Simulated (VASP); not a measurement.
# SnO2: single point with PBE

SnO2:

```xyz
3
Lattice="1.6173 0.9338 4.8738 -1.6173 0.9338 4.8738 0.0000 -1.8675 4.8738" Properties=species:S:1:pos:R:3 pbc="T T T"
Sn    0.0000    0.0000    7.3107
O     0.0000    0.0000   11.1783
O     0.0000    0.0000    3.4430
```

- Program: VASP 6.6.1
- Task: single point
- Functional: PBE
- Potentials or basis: VASP PAW PBE potentials, release 64 (Sn_d, O)
- Cutoff: 520 eV
- k mesh: 10 × 10 × 10
- Occupations: fermi-dirac, width 0.05 eV
- Spin: no spin polarisation
- Dipole correction: no
- Further INCAR settings: ALGO = Normal; EDIFF = 1e-07; NBANDS = 20

```yaml
Pressure: 0.5 GPa
Largest_force: 0.049 eV/Å
Band_gap_on_the_k_mesh: 1.97 eV (least direct gap 2.14 eV)
```

Forces in eV/Å, atoms in the order of the input:
```
Sn   0.000  0.000  0.000
O    0.000  0.000 -0.049
O    0.000  0.000  0.049
```

Stress tensor (GPa, compression positive):
```
0.71 0.00 0.00
0.00 0.71 0.00
0.00 0.00 0.23
```

Levels at points of the mesh, in eV from the valence-band top:
| k point | band 11 | band 12 | band 13 | band 14 | band 15 | band 16 |
| --- | --- | --- | --- | --- | --- | --- |
| (0.00, 0.00, 0.00) | -0.89 | -0.89 | -0.17 | 1.97 | 5.75 | 11.05 |
| (0.50, 0.00, 0.00) | -1.40 | -0.56 | -0.50 | 5.34 | 7.72 | 10.04 |
| (0.50, 0.50, 0.00) | -1.13 | -0.45 | -0.04 | 5.11 | 6.95 | 10.71 |
| (0.50, 0.50, 0.50) | -1.20 | -0.85 | -0.85 | 3.12 | 5.65 | 11.20 |

It took 92 s on 1 thread of Intel(R) Xeon(R) 6975P-C (Granite Rapids) (shared host), peak memory 0.29 GiB.

Caveat: spin-orbit coupling is left out, which moves the levels of the heavy elements. A k mesh can miss the band edges.
